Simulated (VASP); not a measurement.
Input of a VASP 6.6.1 run:

Contents of POSCAR:

```
SiC
1.0
    0.0000000000      2.1724996118      2.1724996118
    2.1724996118      0.0000000000      2.1724996118
    2.1724996118      2.1724996118      0.0000000000
Si C
1 1
Direct
    0.0000000000      0.0000000000      0.0000000000
    0.2500000000      0.2500000000      0.2500000000
```

The input INCAR.step1:

```
SYSTEM = SiC
ALGO     = Normal         ! electronic algorithm
EDIFF    = 1E-5           ! SCF threshold, eV
ENCUT    = 660            ! plane-wave cutoff, eV
GGA      = PE             ! functional
GGA_COMPAT= .FALSE.      
ISMEAR   = 0              ! smearing method
LASPH    = .TRUE.         ! aspherical terms in the spheres
LCHARG   = .FALSE.        ! write CHGCAR
LREAL    = .FALSE.        ! projectors in reciprocal space
LWAVE    = .TRUE.         ! write WAVECAR
NBANDS   = 11             ! bands
NELM     = 120            ! most SCF steps
PREC     = Accurate       ! precision mode
SIGMA    = 0.05           ! smearing width, eV
```

The input INCAR.step2:

```
SYSTEM = SiC
ALGO     = Normal         ! electronic algorithm
EDIFF    = 1E-6           ! SCF threshold, eV
ENCUT    = 660            ! plane-wave cutoff, eV
GGA_COMPAT= .FALSE.      
ISIF     = 2              ! what is computed and relaxed
ISMEAR   = 0              ! smearing method
ISTART   = 1            
LASPH    = .TRUE.         ! aspherical terms in the spheres
LCHARG   = .FALSE.        ! write CHGCAR
LMIXTAU  = .TRUE.       
LREAL    = .FALSE.        ! projectors in reciprocal space
LWAVE    = .FALSE.        ! write WAVECAR
METAGGA  = R2SCAN         ! meta-GGA
NBANDS   = 11             ! bands
NELM     = 120            ! most SCF steps
PREC     = Accurate       ! precision mode
SIGMA    = 0.05           ! smearing width, eV
```

KPOINTS

```
k-points
0
G
  10 10 10
  0 0 0
```

Potentials or basis: VASP PAW PBE potentials, release 64 (Si, C).

The run is started by

```bash
$ cat potpaw_PBE.64/Si/POTCAR potpaw_PBE.64/C/POTCAR > POTCAR
$ cp INCAR.step1 INCAR
$ mpirun -np 1 vasp_std > vasp.out
$ cp INCAR.step2 INCAR
$ mpirun -np 1 vasp_std > vasp.out
```

Task: Estimate the pressure.

Result: 1.4 GPa.

Task: Estimate the band gap on the k mesh.

Result: 1.72 eV (least direct gap 5.07 eV).

Caveat: the PAW data sets were made with another functional, which shifts forces and pressure a little. A k mesh can miss the band edges.

Time and hardware: the r2SCAN single point behind this (2 atoms in its input) took 66 s of wall time on one MPI rank of Intel Xeon (Emerald Rapids). The host was shared with other jobs.
